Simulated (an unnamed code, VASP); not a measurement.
**Mg5CdS6 in VASP and in the unnamed code**

File INCAR:

```
SYSTEM = Mg5CdS6
PREC = Accurate
ENCUT = 520
EDIFF = 1E-6
ISMEAR = 0
SIGMA = 0.1
LREAL = .FALSE.
LASPH = .TRUE.
NELM = 100
ALGO = Normal
ISIF = 2
LWAVE = .FALSE.
LCHARG = .TRUE.
GGA = PE
LELF = .TRUE.
LVHAR = .TRUE.
NBANDS = 41
```

File KPOINTS:

```
Automatic mesh
0
G
  4 4 1
  0 0 0
```

The input POSCAR:

```
Mg5CdS6
1.0
    3.8946679800      0.0000000000      0.0000000000
    0.0000000000      3.8946679800      0.0000000000
    0.0000000000      0.0000000000     16.5236768100
Mg Cd S
5 1 6
Direct
    0.0000000000      0.0000000000      0.6666666700
    0.5000000000      0.5000000000      0.5000000000
    0.0000000000      0.0000000000      0.3333333300
    0.5000000000      0.5000000000      0.1666666700
    0.5000000000      0.5000000000      0.8333333300
    0.0000000000      0.0000000000      0.0000000000
    0.0000000000      0.0000000000      0.5000000000
    0.5000000000      0.5000000000      0.3333333300
    0.0000000000      0.0000000000      0.1666666700
    0.5000000000      0.5000000000      0.0000000000
    0.0000000000      0.0000000000      0.8333333300
    0.5000000000      0.5000000000      0.6666666700
```

Input for the unnamed code:

```yaml
crystal:
  lattice:
    - [3.89466798, 0.0, 0.0]
    - [0.0, 3.89466798, 0.0]
    - [0.0, 0.0, 16.52367681]
  atoms:
    - { symbol: Mg, position: [0.0, 0.0, 0.66666667] }
    - { symbol: Mg, position: [0.5, 0.5, 0.5] }
    - { symbol: Mg, position: [0.0, 0.0, 0.33333333] }
    - { symbol: Mg, position: [0.5, 0.5, 0.16666667] }
    - { symbol: Mg, position: [0.5, 0.5, 0.83333333] }
    - { symbol: Cd, position: [0.0, 0.0, 0.0] }
    - { symbol: S, position: [0.0, 0.0, 0.5] }
    - { symbol: S, position: [0.5, 0.5, 0.33333333] }
    - { symbol: S, position: [0.0, 0.0, 0.16666667] }
    - { symbol: S, position: [0.5, 0.5, 0.0] }
    - { symbol: S, position: [0.0, 0.0, 0.83333333] }
    - { symbol: S, position: [0.5, 0.5, 0.66666667] }
basis:
  ecutwfc: 420
kpoints:
  mp_grid: { grid: [4, 4, 1] }
hamiltonian:
  xc: pbe
scf:
  occupations: { method: gaussian, width: 0.1 }
  lower_state_search: "off"
output:
  forces: true
  stress: true
  eigenvalues: true
```

Alike in both runs: task single point; functional PBE; k mesh 4 × 4 × 1; occupations gaussian, width 0.1 eV; no spin polarisation.

|  | VASP | unnamed code |
| --- | --- | --- |
| version | VASP 6.6.1 | unnamed code |
| potentials or method | VASP PAW PBE potentials, release 64 (Mg, Cd, S) | scalar-relativistic, plane waves, PAW |
| plane-wave cutoff (eV) | 520 | 420 |
| valence electrons in the cell | 58 | 106 |

```csv
,VASP,unnamed code,unnamed code less VASP
gap on the k mesh at the Fermi level (eV),1.22,1.23,+0.009
least direct gap on the mesh (eV),1.76,1.78,+0.015
pressure (GPa),-7.1,-7.0,+0.12
"traceless stress, the component that is largest in VASP (GPa)",-0.20,-0.20,+0.005
rms of the force components (eV/Å),0.084,0.078,-0.0057
```

Atom by atom the forces differ by 0.006 eV/Å (rms over components). The functional is the same, so the differences come from potentials, cutoffs and numerics. VASP's potentials hold 58 valence electrons a cell and the unnamed code's 106, so a difference there can come from the potentials and not from the codes.

Cost of the runs:

|  | VASP | unnamed code |
| --- | --- | --- |
| wall time | not given | 4.8 s |
| run on | 1 core | 1 thread |
| processor | Intel Xeon Platinum 8488C (Sapphire Rapids) | Intel Xeon Platinum 8488C (Sapphire Rapids) |
| launch command | `mpirun -np 1 vasp_std > vasp.out` | `dft run input.yaml --threads 1 --pin off --max-ram 2560MiB --backend cpu --events-out ev --progress --plain --runs-dir out` |

Each run was timed once on a shared host, so it is rough. A run may also have computed things that aren't shown. The unnamed code was a development build.
